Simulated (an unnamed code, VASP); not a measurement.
One calculation of Cs2LiGaAs6, two programs

```
Li Cs As Ga
1.0
     3.44524    5.96732    0.00000
    -3.44524    5.96732    0.00000
     0.00000    0.00000    5.60809
Li Cs As Ga
1 2 6 1
Cartesian
  0.0000 0.0000 2.8040
  0.0000 3.9778 1.5136
  -0.0003 7.9562 4.0945
  -0.0014 1.6589 4.2722
  2.0093 5.1367 4.2722
  -2.0079 5.1391 4.2722
  -2.0079 6.7956 1.3358
  -0.0014 10.2757 1.3358
  2.0093 6.7980 1.3358
  0.0000 0.0000 0.0000
```

Alike in both runs: task single point; functional r2SCAN; k mesh 6 × 6 × 6; occupations gaussian, width 0.0201 eV; no spin polarisation.

```csv
,VASP,unnamed code
version,VASP 6.6.1,unnamed code
potentials or method,"VASP PAW PBE potentials, release 64 (Li_sv, Cs_sv, As, Ga_d)",PAW plane waves
plane-wave cutoff (eV),520,500
valence electrons in the cell,64,124
```

|  | VASP | unnamed code | unnamed code less VASP |
| --- | --- | --- | --- |
| rms of the force components (eV/Å) | 2.561 | 2.528 | -0.0324 |

VASP's potentials were made for PBE, not for r2SCAN. Atom by atom the forces differ by 0.040 eV/Å (rms over components). VASP's potentials hold 64 valence electrons a cell and the unnamed code's 124, so a difference there can come from the potentials and not from the codes. The unnamed code's warnings: structure snapped to symmetry.

Spin-orbit coupling is off throughout. Noted on VASP's run: the cutoff is under 1.25 times that of the potentials, so the pressure is a little rough.

Run times:

|  | VASP | unnamed code |
| --- | --- | --- |
| wall time | not given | 290 s |
| run on | 2 cores (one MPI rank each) | 1 thread |
| processor | Intel Xeon 6975P-C (Granite Rapids) | Arm Neoverse V1 |
| launch command | `mpirun -np 2 vasp_std > vasp.out` | `dft run input.yaml --threads 1 --pin off --max-ram 2560MiB --backend cpu --events-out ev --progress --plain --runs-dir out` |

Each run was timed once on a host shared with other jobs, which can slow it. A run may also have computed things that aren't shown. The unnamed code was a development build.
